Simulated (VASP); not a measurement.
A run of VASP 6.6.1 is set up as follows.

INCAR

```
SYSTEM = In2GaAs3
  PREC = Accurate
  ENCUT = 500
  EDIFF = 1E-7
  ISMEAR = 0
  SIGMA = 0.1
  LREAL = .FALSE.
  LASPH = .TRUE.
  NELM = 120
  ALGO = Normal
  ISIF = 3
  LWAVE = .FALSE.
  LCHARG = .FALSE.
  GGA = PE
  IBRION = 2
  NSW = 90
  EDIFFG = -0.04
  GGA_COMPAT = .FALSE.
  NELMIN = 4
```

File KPOINTS:

```
Automatic mesh
0
G
  6 6 6
  0 0 0
```

The input POSCAR:

```
In2GaAs3
1.0
    2.8839360068      1.6650412298      5.5093122653
   -2.8839360068      1.6650412298      5.5093122653
    0.0000000000     -3.3300824597      5.5093122653
In Ga As
2 1 3
Direct
    0.8158497318      0.8158497318      0.8158497318
    0.1841502682      0.1841502682      0.1841502682
    0.0000000000      0.0000000000      0.0000000000
    0.5000000000      0.5000000000      0.0000000000
    0.0000000000      0.5000000000      0.5000000000
    0.5000000000      0.0000000000      0.5000000000
```

Potentials or basis: VASP PAW PBE potentials, release 64 (In_d, Ga_d, As).

Command:

```console
$ cat potpaw_PBE.64/In_d/POTCAR potpaw_PBE.64/Ga_d/POTCAR potpaw_PBE.64/As/POTCAR > POTCAR
$ mpirun -np 1 vasp_std > vasp.out
```

(1) What does it give for the band gap on the k mesh?

(2) Predict the relaxed volume.

Answers

(1) zero (bands 27 and 28 overlap by 1.09 eV).

(2) 25.82 Å³/atom.

Caveat: spin-orbit coupling is left out, which moves the levels of the heavy elements.

The PBE cell relaxation behind this (6 atoms in its input) took 17 min of wall time on one MPI rank of Intel Xeon 8259CL. The host was shared with other jobs, which can slow a run.
